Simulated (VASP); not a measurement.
Input of a VASP 6.6.1 run:

The input INCAR:

```
ALGO     = Normal         # electronic algorithm
EDIFF    = 1E-7           # SCF threshold, eV
EDIFFG   = -0.04          # ionic threshold
ENCUT    = 500            # plane-wave cutoff, eV
GGA      = PE             # functional
GGA_COMPAT= F            
IBRION   = 2              # ionic algorithm
ISIF     = 3              # what is computed and relaxed
ISMEAR   = 0              # smearing method
LASPH    = T              # aspherical terms in the spheres
LCHARG   = F              # write CHGCAR
LREAL    = F              # projectors in reciprocal space
LWAVE    = F              # write WAVECAR
NELM     = 120            # most SCF steps
NELMIN   = 4            
NSW      = 90             # ionic steps
PREC     = Accurate       # precision mode
SIGMA    = 0.1            # smearing width, eV
```

Contents of KPOINTS:

```
k-points
0
Gamma
  6 6 4
```

POSCAR

```
Ru2Pt
1.0
    2.7225933636      0.0000000000      0.0000000000
   -1.3612966818      2.3578350170      0.0000000000
    0.0000000000      0.0000000000      6.7340933015
Ru Pt
2 1
Direct
    0.6666666667      0.3333333333      0.6538888591
    0.3333333333      0.6666666667      0.3461111409
    0.0000000000      0.0000000000      0.0000000000
```

Potentials or basis: VASP PAW PBE potentials, release 64 (Ru_pv, Pt).

Run with:

```sh
$ cat potpaw_PBE.64/Ru_pv/POTCAR potpaw_PBE.64/Pt/POTCAR > POTCAR
$ mpirun -np 1 vasp_std > vasp.out
```

**Question.** What does it give for the relaxed cell?

**Answer.** a = 2.726 Å, b = 2.726 Å, c = 6.747 Å, α = 90.00°, β = 90.00°, γ = 120.00°.

**Question.** Estimate the space group after relaxing (to 0.1 Å).

**Answer.** P-3m1 (No. 164).

**Question.** Predict the band gap on the k mesh.

**Answer.** Zero (bands 19 and 20 overlap by 2.77 eV).

**Question.** What does it give for the relaxed volume?

**Answer.** 14.48 Å³/atom.

Step by step:
```csv
step,energy change (eV),largest force (eV/Å),pressure (GPa),volume (Å³)
1,0.0000,0.3985,0.55,43.23
2,-0.0065,0.0309,-0.67,43.54
3,-0.0069,0.0546,-0.46,43.48
4,-0.0070,0.0731,1.18,43.27
5,-0.0076,0.0089,0.37,43.37
6,-0.0075,0.0094,-0.41,43.50
7,-0.0077,0.0007,0.01,43.43
```

Caveat: the k points lie up to 0.44 Å⁻¹ apart in the final cell, too coarse for converged energies and pressures of a metal; spin-orbit coupling is left out, which moves the levels of the heavy elements.

Time and hardware: the PBE cell relaxation behind this (3 atoms in its input) needed 2.2 min of wall time on one MPI rank of Intel Xeon (Emerald Rapids). The host was shared, so the time is rough.
